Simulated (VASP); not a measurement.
# Ho2O (R3m) in VASP: single point with PBE

Aim: the single point of Ho2O with PBE.

Everything below comes from runs of VASP 6.6.1. Logs are shortened: lines on timing, memory, paths and dates and some standing lists are left out, and cuts for length are marked.

## (1) The cell of the first run

The typed cell holds 3 atoms: a = 4.277 Å, b = 4.277 Å, c = 4.277 Å, α = 85.15°, β = 85.15°, γ = 85.15°.

The cell was generated, and may not be a known phase.

## (2) Single point, PBE

The input, INCAR:

```
PREC = Accurate ; ENCUT = 600
EDIFF = 1E-6 ; ISMEAR = 0
SIGMA = 0.2 ; LREAL = False
LASPH = True ; NELM = 200
ALGO = Normal ; ISIF = 2
LWAVE = False ; LCHARG = False
GGA = PE ; NBANDS = 19
GGA_COMPAT = False ; LMAXMIX = 6
```

The input, KPOINTS:

```
regular mesh
0
Gamma
  5 5 5
```

The input, POSCAR:

```
Ho2O
1.0
    2.8934652300      1.6705429294      2.6695923903
   -2.8934652300      1.6705429294      2.6695923903
    0.0000000000     -3.3410858589      2.6695923903
Ho O
2 1
Direct
    0.9817140998      0.9817140998      0.9817140998
    0.4871910792      0.4871910792      0.4871910792
    0.2343793710      0.2343793710      0.2343793710
```

Potentials or basis: VASP PAW PBE potentials, release 64 (Ho_3, O), 4f in core.

Launch:

```bash
> cat potpaw_PBE.64/Ho_3/POTCAR potpaw_PBE.64/O/POTCAR > POTCAR
> mpirun -np 1 vasp_std > vasp.out
```

OUTCAR:

```text
PREC = Accurate
   ENCUT = 600
   EDIFF = 1E-6
   ISMEAR = 0
   LREAL = False
   LASPH = True
   NELM = 200
   ISIF = 2
   GGA = PE

 ion  position               nearest neighbor table
   1  0.982  0.982  0.982-   3 2.02   2 3.58   2 3.58   2 3.58   2 3.61   2 3.61   2 3.61
   2  0.487  0.487  0.487-   3 2.02   1 3.58   1 3.58   1 3.58   1 3.61   1 3.61   1 3.61
   3  0.234  0.234  0.234-   1 2.02   2 2.02

  LATTYP: Found a trigonal (rhomboedric) cell.
 ALAT       =     4.2766316473
 COS(alpha) =     0.0844905307

  Lattice vectors:

 A1 = (   2.8934652300,   1.6705429294,   2.6695923903)
 A2 = (  -2.8934652300,   1.6705429294,   2.6695923903)
 A3 = (   0.0000000000,  -3.3410858589,   2.6695923903)

Analysis of symmetry for initial positions (statically):
=====================================================================
 Subroutine PRICEL returns:
 Original cell was already a primitive cell.

 Routine SETGRP: Setting up the symmetry group for a
 trigonal (rhombohedral) supercell.

 Subroutine GETGRP returns: Found  6 space group operations
 (whereof  6 operations were pure point group operations)
 out of a pool of 12 trial point group operations.

The static configuration has the point symmetry C_3v.

Analysis of symmetry for dynamics (positions and initial velocities):
=====================================================================
 Subroutine PRICEL returns:
 Original cell was already a primitive cell.

 Routine SETGRP: Setting up the symmetry group for a
 trigonal (rhombohedral) supercell.

 Subroutine GETGRP returns: Found  6 space group operations
 (whereof  6 operations were pure point group operations)
 out of a pool of 12 trial point group operations.

The dynamic configuration has the point symmetry C_3v.

 Subroutine INISYM returns: Found  6 space group operations
 (whereof  6 operations are pure point group operations),
 and found     1 'primitive' translations

----------------------------------------------------------------------------------------

                                     Primitive cell

  volume of cell :      77.4234

  direct lattice vectors                    reciprocal lattice vectors
     2.893465230  1.670542929  2.669592390     0.172803182  0.099767964  0.124863007
    -2.893465230  1.670542929  2.669592390    -0.172803182  0.099767964  0.124863007
     0.000000000 -3.341085859  2.669592390     0.000000000 -0.199535928  0.124863007

  length of vectors
     4.276631647  4.276631647  4.276631647     0.235383425  0.235383425  0.235383425

  position of ions in fractional coordinates (direct lattice)
     0.981714100  0.981714100  0.981714100
     0.487191079  0.487191079  0.487191079
     0.234379371  0.234379371  0.234379371

  ion indices of the primitive-cell ions
   primitive index   ion index
                 1           1
                 2           2
                 3           3

----------------------------------------------------------------------------------------

 KPOINTS: regular mesh

Automatic generation of k-mesh.
 Grid dimensions read from file:
 generate k-points for:    5    5    5

 Generating k-lattice:

  Cartesian coordinates                     Fractional coordinates (reciprocal lattice)
     0.034560636  0.019953593  0.024972601     0.200000000  0.000000000 -0.000000000
    -0.034560636  0.019953593  0.024972601     0.000000000  0.200000000 -0.000000000
     0.000000000 -0.039907186  0.024972601    -0.000000000 -0.000000000  0.200000000

  Length of vectors
     0.047076685  0.047076685  0.047076685

  Shift w.r.t. Gamma in fractional coordinates (k-lattice)
     0.000000000  0.000000000  0.000000000

 Subroutine IBZKPT returns following result:
 ===========================================

 Found     19 irreducible k-points:

 Following reciprocal coordinates:
            Coordinates               Weight
  0.000000  0.000000  0.000000      1.000000
  0.200000  0.000000  0.000000      6.000000
  0.400000  0.000000  0.000000      6.000000
  0.200000  0.200000  0.000000      6.000000
  0.400000  0.200000 -0.000000     12.000000
 -0.400000  0.200000  0.000000     12.000000
[... 11 lines left out ...]
  0.400000  0.400000  0.400000      2.000000
 -0.400000  0.400000  0.400000      6.000000
   k-points           NKPTS =     19   k-points in BZ     NKDIM =     19   number of bands    NBANDS=     19
   number of dos      NEDOS =    301   number of ions     NIONS =      3
   total plane-waves  NPLWV =  46656
   dimension x,y,z NGX =    36 NGY =   36 NGZ =   36
   dimension x,y,z NGXF=    72 NGYF=   72 NGZF=   72
   ions per type =               2   1
   NGX,Y,Z   is equivalent  to a cutoff of  13.99, 13.99, 13.99 a.u.
   NGXF,Y,Z  is equivalent  to a cutoff of  27.99, 27.99, 27.99 a.u.
 SYSTEM =  unknown system
   PREC   = accura    normal or accurate (medium, high low for compatibility)
   ISTART =      0    job   : 0-new  1-cont  2-samecut
   ICHARG =      2    charge: 1-file 2-atom 10-const
   ISPIN  =      1    spin polarized calculation?
   LNONCOLLINEAR =      F non collinear calculations
   LSORBIT =      F    spin-orbit coupling
   LASPH  =      T    aspherical Exc in radial PAW
   ENCUT  =  600.0 eV  44.10 Ry    6.64 a.u.   8.54  8.54  8.54*2*pi/ulx,y,z
   NELM   =    200;   NELMIN=  2; NELMDL= -5     # of ELM steps
   EDIFF  = 0.1E-05   stopping-criterion for ELM
   LREAL  =      F    real-space projection
   EDIFFG = 0.1E-04   stopping-criterion for IOM
   NSW    =      0    number of steps for IOM
   IBRION =     -1    ionic relax: 0-MD 1-quasi-New 2-CG
   NFREE  =      0    steps in history (QN), initial steepest desc. (CG)
   ISIF   =      2    stress and relaxation
   ISYM   =      2    0-nonsym 1-usesym 2-fastsym
   POTIM  = 0.5000    time-step for ionic-motion
   TEBEG  =    0.0;   TEEND  =   0.0 temperature during run
   PSTRESS=    0.0 pullay stress
   NELECT =      24.0000    total number of electrons
   NUPDOWN=      -1.0000    fix difference up-down
   EMIN   =  10.00;   EMAX   =-10.00  energy-range for DOS
   EFERMI =   0.00;   METHOD = LEGACY
   ISMEAR =     0;   SIGMA  =   0.20  broadening in eV -4-tet -1-fermi 0-gaus
   EFERMI_NEDOS =   21; number of points for ismear=-14 and -15
   IALGO  =     38    algorithm
   IMIX   =      4    mixing-type and parameters
     AMIX     =   0.40;   BMIX     =  1.00
     AMIX_MAG =   1.60;   BMIX_MAG =  1.00
  volume/ion in A,a.u.               =      25.81       174.16
  Fermi-wavevector in a.u.,A,eV,Ry     =   1.107953  2.093727 16.701956  1.227559
  Thomas-Fermi vector in A             =   2.244474
   LORBIT       =      0    0 simple, 1 ext, 2 COOP (PROOUT), +10 PAW based schemes
   GGA     = PE    functional components
   LHFCALC =     F    Hartree Fock is set to
   AEXX    =    0.0000 exact exchange contribution
   IVDW    =     0    specifies the selected vdW correction
   LEPSILON=     F    determine dielectric tensor
   LRPA    =     F    only Hartree local field effects (RPA)
 non-spin polarized calculation
 Gauss-broadening in eV      SIGMA  =   0.20
  energy-cutoff  :      600.00
  volume of cell :       77.42
 maximum number of plane-waves:      2621
 NGX is ok and might be reduce to    36
   NGX = 17   NGY = 17   NGZ = 17

 number of electron      24.0000004 magnetization

 Free energy of the ion-electron system (eV)
  ---------------------------------------------------
  ext. energy  EPLUGINS =         0.00000000
  ---------------------------------------------------
  free energy    TOTEN  =       -17.74316949 eV

  energy without entropy =      -17.68127922  energy(sigma->0) =      -17.71222436

 E-fermi :   2.8430     XC(G=0):  -9.4730

 val. band max:        2.7946763835   @ k =   0.2000   0.2000   0.2000
 cond. band min:       2.9015780598   @ k =  -0.4000   0.4000   0.0000
 fundamental gap:      0.1069016763
 Fermi energy:         2.8429734908

 k-point     1 :       0.0000    0.0000    0.0000
  band No.  band energies     occupation
      1     -22.0846      2.00000
      2     -21.7266      2.00000
      3     -21.7266      2.00000
      4     -21.5333      2.00000
      5     -21.4414      2.00000
      6     -21.4414      2.00000
[... 11 lines left out ...]
     18       6.3502      0.00000
     19       7.5481      0.00000

 k-point     2 :       0.2000    0.0000    0.0000
  band No.  band energies     occupation
      1     -22.0763      2.00000
      2     -21.7095      2.00000
      3     -21.6990      2.00000
      4     -21.5616      2.00000
      5     -21.4785      2.00000
      6     -21.4678      2.00000
[... 11 lines left out ...]
     18       6.3402      0.00000
     19       6.6030      0.00000

 k-point     3 :       0.4000    0.0000    0.0000
  band No.  band energies     occupation
      1     -22.0624      2.00000
      2     -21.6569      2.00000
      3     -21.6279      2.00000
      4     -21.6118      2.00000
      5     -21.5585      2.00000
      6     -21.5368      2.00000
[... 11 lines left out ...]
     18       6.2781      0.00000
     19       6.3913      0.00000

 k-point     4 :       0.2000    0.2000    0.0000
  band No.  band energies     occupation
      1     -22.0590      2.00000
      2     -21.7546      2.00000
      3     -21.6597      2.00000
      4     -21.6124      2.00000
      5     -21.5018      2.00000
      6     -21.4402      2.00000
[... 11 lines left out ...]
     18       6.6943      0.00000
     19       6.8871      0.00000

 k-point     5 :       0.4000    0.2000   -0.0000
  band No.  band energies     occupation
      1     -22.0762      2.00000
      2     -21.7486      2.00000
      3     -21.6549      2.00000
      4     -21.5892      2.00000
      5     -21.5413      2.00000
      6     -21.4694      2.00000
[... 11 lines left out ...]
     18       6.6005      0.00000
     19       6.8227      0.00000

 k-point     6 :      -0.4000    0.2000    0.0000
  band No.  band energies     occupation
      1     -22.1041      2.00000
      2     -21.6804      2.00000
      3     -21.6562      2.00000
      4     -21.5995      2.00000
      5     -21.5425      2.00000
      6     -21.4943      2.00000
[... 11 lines left out ...]
     18       6.1309      0.00000
     19       6.3877      0.00000

 k-point     7 :      -0.2000    0.2000    0.0000
  band No.  band energies     occupation
      1     -22.1011      2.00000
      2     -21.6993      2.00000
      3     -21.6297      2.00000
      4     -21.5714      2.00000
      5     -21.5609      2.00000
      6     -21.4611      2.00000
[... 11 lines left out ...]
     18       6.0155      0.00000
     19       6.5377      0.00000

 k-point     8 :       0.4000    0.4000    0.0000
  band No.  band energies     occupation
      1     -22.1277      2.00000
      2     -21.7994      2.00000
      3     -21.6585      2.00000
      4     -21.5994      2.00000
      5     -21.4942      2.00000
      6     -21.4383      2.00000
[... 146 lines left out ...]
 k-point    15 :      -0.4000    0.4000    0.2000
  band No.  band energies     occupation
      1     -22.1271      2.00000
      2     -21.7604      2.00000
      3     -21.6657      2.00000
      4     -21.6144      2.00000
      5     -21.5036      2.00000
      6     -21.4788      2.00000
[... 11 lines left out ...]
     18       6.5610      0.00000
     19       6.9353      0.00000

 k-point    16 :      -0.2000    0.4000    0.2000
  band No.  band energies     occupation
      1     -22.0948      2.00000
      2     -21.7410      2.00000
      3     -21.7010      2.00000
      4     -21.5908      2.00000
      5     -21.5106      2.00000
      6     -21.4691      2.00000
[... 11 lines left out ...]
     18       6.5004      0.00000
     19       6.7184      0.00000

 k-point    17 :      -0.4000   -0.4000    0.2000
  band No.  band energies     occupation
      1     -22.1121      2.00000
      2     -21.7670      2.00000
      3     -21.7168      2.00000
      4     -21.6031      2.00000
      5     -21.4834      2.00000
      6     -21.4698      2.00000
[... 11 lines left out ...]
     18       6.8412      0.00000
     19       7.2252      0.00000

 k-point    18 :       0.4000    0.4000    0.4000
  band No.  band energies     occupation
      1     -22.1159      2.00000
      2     -21.6699      2.00000
      3     -21.6699      2.00000
      4     -21.6164      2.00000
      5     -21.5653      2.00000
      6     -21.5653      2.00000
[... 11 lines left out ...]
     18       6.2661      0.00000
     19       7.3636      0.00000

 k-point    19 :      -0.4000    0.4000    0.4000
  band No.  band energies     occupation
      1     -22.1053      2.00000
      2     -21.7250      2.00000
      3     -21.6777      2.00000
      4     -21.6190      2.00000
      5     -21.5575      2.00000
      6     -21.5201      2.00000
[... 11 lines left out ...]
     18       6.8057      0.00000
     19       7.1226      0.00000

------------------------ aborting loop because EDIFF is reached ----------------------------------------

  FORCE on cell =-STRESS in cart. coord.  units (eV):
  Direction    XX          YY          ZZ          XY          YZ          ZX
  --------------------------------------------------------------------------------------
  -------------------------------------------------------------------------------------
  Total        0.2449564      0.2449564      0.8847274      0.0000000     -0.0000000     -0.0000000
  in kB        5.0690570      5.0690570     18.3082975      0.0000000     -0.0000000     -0.0000000
  external PRESSURE =       9.4821372 kB  Pullay stress =       0.0000000 kB

 VOLUME and BASIS-vectors are now :
 -----------------------------------------------------------------------------
  energy-cutoff  :      600.00
  volume of cell :       77.42
      direct lattice vectors                 reciprocal lattice vectors
     2.893465230  1.670542929  2.669592390     0.172803182  0.099767964  0.124863007
    -2.893465230  1.670542929  2.669592390    -0.172803182  0.099767964  0.124863007
     0.000000000 -3.341085859  2.669592390     0.000000000 -0.199535928  0.124863007

 POSITION                                       TOTAL-FORCE (eV/Angst)
 -----------------------------------------------------------------------------------
      0.00000     -0.00000      7.86233         0.000000      0.000000     -0.210414
      0.00000     -0.00000      3.90180         0.000000     -0.000000      0.194071
      0.00000     -0.00000      1.87709         0.000000     -0.000000      0.016342
 -----------------------------------------------------------------------------------
    total drift:                               -0.000000      0.000000      0.000336

  FREE ENERGIE OF THE ION-ELECTRON SYSTEM (eV)
  ---------------------------------------------------
  free  energy   TOTEN  =       -17.7431694948 eV

  energy  without entropy=      -17.6812792194  energy(sigma->0) =      -17.71222436
```

Wall time 59 s (1 thread of Intel Xeon 8259CL, shared host); peak memory 0.22 GiB.

Results:

| Property | Result |
| --- | --- |
| Free energy | -17.7432 eV |
| Pressure | 0.9 GPa |
| Largest force | 0.210 eV/Å |
| Band gap on the k mesh | zero (bands 12 and 13 overlap by 1.06 eV) |

Forces in eV/Å, atoms in the order of the input:
```
Ho   0.000  0.000 -0.210
Ho   0.000  0.000  0.194
O    0.000  0.000  0.016
```

Caveat: spin-orbit coupling is left out, which moves the levels of the heavy elements; the 4f electrons are frozen in the core, so they carry no moment and show no levels; the run has no spin polarisation.

The gap in the log of VASP goes by the Fermi energy; the results here count the filled bands.